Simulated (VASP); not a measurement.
Set up this calculation in VASP 6.6.1, as the native input.

| Quantity | Value |
| --- | --- |
| Task | relaxation of cell and atoms |
| Functional | PBE |
| Potentials or basis | VASP PAW PBE potentials, release 64 (Sm_3, O), 4f in core |
| Cutoff | 600 eV |
| k mesh | 12 × 12 × 6 |
| Occupations | gaussian, width 0.1 eV |
| Spin | no spin polarisation |
| Dipole correction | no |
| Further INCAR settings | ALGO = Normal; EDIFF = 1e-07; IBRION = 2; EDIFFG = -0.01; NSW = 100; ISIF = 3 |

The structure of SmO5 lies in POSCAR:

```
SmO5
1.0
    3.9120332238      0.0000000000      0.0000000000
   -1.9560166119      3.3879201523      0.0000000000
    0.0000000000      0.0000000000      5.8230092323
Sm O
1 5
Direct
    0.0000000000      0.0000000000      0.0000000000
    0.3333333333      0.6666666667      0.0000000000
    0.6666666667      0.3333333333      0.0000000000
    0.5000000000      0.0000000000      0.5000000000
    0.5000000000      0.5000000000      0.5000000000
    0.0000000000      0.5000000000      0.5000000000
```

The cell was generated, and may not be a known phase.

These files were run (other wordings do the same):

INCAR

```
ALGO = Normal ; EDIFF = 1E-7
EDIFFG = -0.01 ; ENCUT = 600
GGA = PE ; GGA_COMPAT = F
IBRION = 2 ; ISIF = 3
ISMEAR = 0 ; LASPH = T
LCHARG = F ; LMAXMIX = 6
LREAL = F ; LWAVE = F
NELM = 200 ; NELMIN = 4
NSW = 100 ; PREC = Accurate
SIGMA = 0.1
```

KPOINTS

```
k-points
0
Gamma
  12 12 6
```

Potentials or basis: VASP PAW PBE potentials, release 64 (Sm_3, O), 4f in core.

Launch:

```sh
$ cat potpaw_PBE.64/Sm_3/POTCAR potpaw_PBE.64/O/POTCAR > POTCAR
$ mpirun -np 1 vasp_std > vasp.out
```

Results of the run:

```json
{
  "Relaxed volume": "12.76 Å³/atom",
  "Relaxed cell": "a = 3.930 Å, b = 3.930 Å, c = 5.723 Å, α = 90.00°, β = 90.00°, γ = 120.00°",
  "Space group after relaxing (to 0.1 Å)": "P6/mmm (No. 191)",
  "Energy gained by relaxing": "0.8 meV/atom",
  "Ionic steps": "6",
  "Pressure after relaxing": "0.0 GPa",
  "Band gap on the k mesh": "zero (an odd number of electrons rules out a gap without spin polarisation)"
}
```

Caveat: spin-orbit coupling is left out, which moves the levels of the heavy elements; the 4f electrons are frozen in the core, so they carry no moment and show no levels; an odd number of electrons without spin polarisation forces a metal; a magnetic or distorted state may lie lower; the run has no spin polarisation.

It took 8.6 min on 1 thread of Intel(R) Xeon(R) Platinum 8375C CPU @ 2.90GHz (Ice Lake), on a shared host, peak memory 0.32 GiB.
